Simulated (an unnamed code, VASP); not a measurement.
**Bi2Te3: VASP beside the unnamed code**

File INCAR:

```
SYSTEM = Bi2Te3
ALGO     = Normal         ! electronic algorithm
EDIFF    = 1E-6           ! SCF threshold, eV
ENCUT    = 520            ! plane-wave cutoff, eV
GGA      = PE             ! functional
ISIF     = 2              ! what is computed and relaxed
ISMEAR   = -1             ! smearing method
LASPH    = .True.         ! aspherical terms in the spheres
LCHARG   = .False.        ! write CHGCAR
LREAL    = .False.        ! projectors in reciprocal space
LWAVE    = .False.        ! write WAVECAR
NBANDS   = 32             ! bands
NELM     = 60             ! most SCF steps
PREC     = Accurate       ! precision mode
SIGMA    = 0.05           ! smearing width, eV
```

File KPOINTS:

```
k-points
0
Gamma
  7 7 7
  0 0 0
```

POSCAR

```
Bi2Te3
1.0
    2.1782814357      1.2576313732     10.0974386602
   -2.1782814357      1.2576313732     10.0974386602
    0.0000000000     -2.5152627466     10.0974386602
Bi Te
2 3
Direct
    0.6000000000      0.6000000000      0.6000000000
    0.4000000000      0.4000000000      0.4000000000
    0.7905000000      0.7905000000      0.7905000000
    0.2095000000      0.2095000000      0.2095000000
    0.0000000000      0.0000000000      0.0000000000
```

Contents of input.yaml:

```yaml
crystal:
  lattice:
    - [2.1782814357, 1.2576313732, 10.0974386602]
    - [-2.1782814357, 1.2576313732, 10.0974386602]
    - [0.0, -2.5152627466, 10.0974386602]
  atoms:
    - { symbol: Bi, position: [0.6, 0.6, 0.6] }
    - { symbol: Bi, position: [0.4, 0.4, 0.4] }
    - { symbol: Te, position: [0.7905, 0.7905, 0.7905] }
    - { symbol: Te, position: [0.2095, 0.2095, 0.2095] }
    - { symbol: Te, position: [0.0, 0.0, 0.0] }
hamiltonian:
  xc: pbe
  pseudopotentials: { kind: nc, source: spms }
kpoints:
  mp_grid: { grid: [7, 7, 7] }
scf:
  occupations: { method: fermi_dirac, width: 0.05 }
output:
  forces: true
  stress: true
  eigenvalues: true
  write_density: true
  write_potential: true
  elf: true
  volumetric_format: npy
```

Alike in both runs: task single point; functional PBE; k mesh 7 × 7 × 7; occupations fermi-dirac, width 0.05 eV; no spin polarisation.

|  | VASP | unnamed code |
| --- | --- | --- |
| version | VASP 6.6.1 | unnamed code |
| potentials or method | VASP PAW PBE potentials, release 64 (Bi_d, Te) | SPMS NC |
| plane-wave cutoff (eV) | 520 | 680 |
| valence electrons in the cell | 48 | 78 |

```tsv
	VASP	unnamed code	unnamed code less VASP
gap on the k mesh at the Fermi level (eV)	0.27	0.27	+0.004
least direct gap on the mesh (eV)	0.27	0.27	+0.004
pressure (GPa)	3.0	3.2	+0.11
traceless stress, the component that is largest in VASP (GPa)	-0.08	-0.12	-0.038
rms of the force components (eV/Å)	0.038	0.043	+0.0049
```

Atom by atom the forces differ by 0.005 eV/Å (rms over components). The functional is the same, so the differences come from potentials, cutoffs and numerics. VASP's potentials hold 48 valence electrons a cell and the unnamed code's 78, so a difference there can come from the potentials and not from the codes.

Spin-orbit coupling is off throughout. Noted on the unnamed code's run: odd divisions of the mesh miss points on the zone boundary, where band edges often lie, so the gap on the mesh can be too wide.

Cost of the runs:

|  | VASP | unnamed code |
| --- | --- | --- |
| wall time | not given | 9.6 s |
| run on | 1 core | 2 threads |
| processor | Intel Xeon 6975P-C (Granite Rapids) | Intel Xeon 6975P-C (Granite Rapids) |
| launch command | `mpirun -np 1 vasp_std > vasp.out` | `dft run input.yaml --threads 2 --pin off --max-ram 5120MiB --backend cpu --events-out ev --progress --plain --runs-dir out` |

Each run was timed once on a host shared with other jobs, which can slow it. A time includes anything else that the run computed. The unnamed code was a development build.
